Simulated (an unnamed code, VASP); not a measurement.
## Two plane-wave programs on BF

```
CELL_PARAMETERS angstrom
3.16522 0.00000 0.00000
0.00000 3.17619 3.71472
0.00000 -3.17619 3.71472
ATOMIC_POSITIONS crystal
B 0.50000 0.74447 0.32837
B 0.50000 0.32837 0.74447
B 0.00000 0.87897 0.33536
B 0.00000 0.33536 0.87897
F 0.00000 0.60416 0.96699
F 0.00000 0.96699 0.60416
F 0.50000 0.44661 0.44661
F 0.00000 0.16720 0.16720
```

Alike in both runs: task relaxation of cell and atoms; functional PBE; k mesh 6 × 4 × 4; occupations gaussian, width 0.1 eV; no spin polarisation.

|  | VASP | unnamed code |
| --- | --- | --- |
| version | VASP 6.6.1 | unnamed code |
| potentials or method | VASP PAW PBE potentials, release 64 (B, F), cutoff 600 eV | scalar-relativistic, plane waves, PAW |
| valence electrons in the cell | 40 | 40 |

|  | VASP | unnamed code | unnamed code less VASP |
| --- | --- | --- | --- |
| gap on the k mesh at the Fermi level, each at its own relaxed structure (eV) | 0.63 | 0.63 | +0.001 |
| relaxed volume (Å³/atom) | 12.01 | 12.47 | +0.456 |
| relaxed length of the cell vector where the two differ most in proportion (Å) | 5.593 | 5.714 | +0.1214 |

Noted on VASP's run: the volume moved by over 15 %.

How long it took:

- unnamed code: 184 s of wall time on 1 thread of an Intel Xeon Platinum 8375C (Ice Lake), started by `dft run input.yaml --threads 1 --pin off --max-ram 2560MiB --backend cpu --events-out ev --progress --plain --runs-dir out`.

Each run was timed once on a host shared with other jobs, which can slow it. The unnamed code's time covers its whole relaxation, of 31 steps. The unnamed code was a development build.
